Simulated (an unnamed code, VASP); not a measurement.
Ge in VASP and in the unnamed code

```
CELL_PARAMETERS angstrom
0.00000 2.82891 2.82891
2.82891 0.00000 2.82891
2.82891 2.82891 0.00000
ATOMIC_POSITIONS crystal
Ge 0.75000 0.75000 0.75000
Ge 0.50000 0.50000 0.50000
```

Alike in both runs: task relaxation of cell and atoms; functional HSE06; k mesh 4 × 4 × 4; occupations fermi-dirac, width 0.05 eV; no spin polarisation.

```csv
,VASP,unnamed code
version,VASP 6.6.1,unnamed code
potentials or method,"VASP PAW PBE potentials, release 64 (Ge_d)",unnamed-code PAW
plane-wave cutoff (eV),600,420
valence electrons in the cell,28,28
```

The unnamed code gave:

| Quantity | Value |
| --- | --- |
| gap on the k mesh at the Fermi level, each at its own relaxed structure (eV) | 0.79 |
| relaxed volume (Å³/atom) | 23.00 |
| relaxed length of the cell vector where the two differ most in proportion (Å) | 4.022 |

Estimate VASP's values.

gap on the k mesh at the Fermi level, each at its own relaxed structure (eV): 0.82; relaxed volume (Å³/atom): 22.97; relaxed length of the cell vector where the two differ most in proportion (Å): 4.020.

The k mesh is coarse, so the values compare programs but aren't converged. Noted on the unnamed code's run: the plane-wave basis is chosen anew once the cell has moved, so the energies of steps on either side of that aren't comparable.

Cost of the runs:

|  | VASP | unnamed code |
| --- | --- | --- |
| wall time | not given | 82 s |
| run on | 1 core | 2 threads |
| processor | Intel Xeon 6975P-C (Granite Rapids) | Intel Xeon at 2.5 GHz (Skylake/Cascade Lake) |
| launch command | `mpirun -np 1 vasp_std > vasp.out` | `dft run input.yaml --threads 2 --pin off --max-ram 5632MiB --backend cpu --events-out ev --progress --plain --runs-dir out` |

Each time is that of a single run on a host shared with other jobs, which can slow it. The unnamed code's time covers its whole relaxation, of 4 steps. The unnamed code was a development build. These times show the scale of the cost.
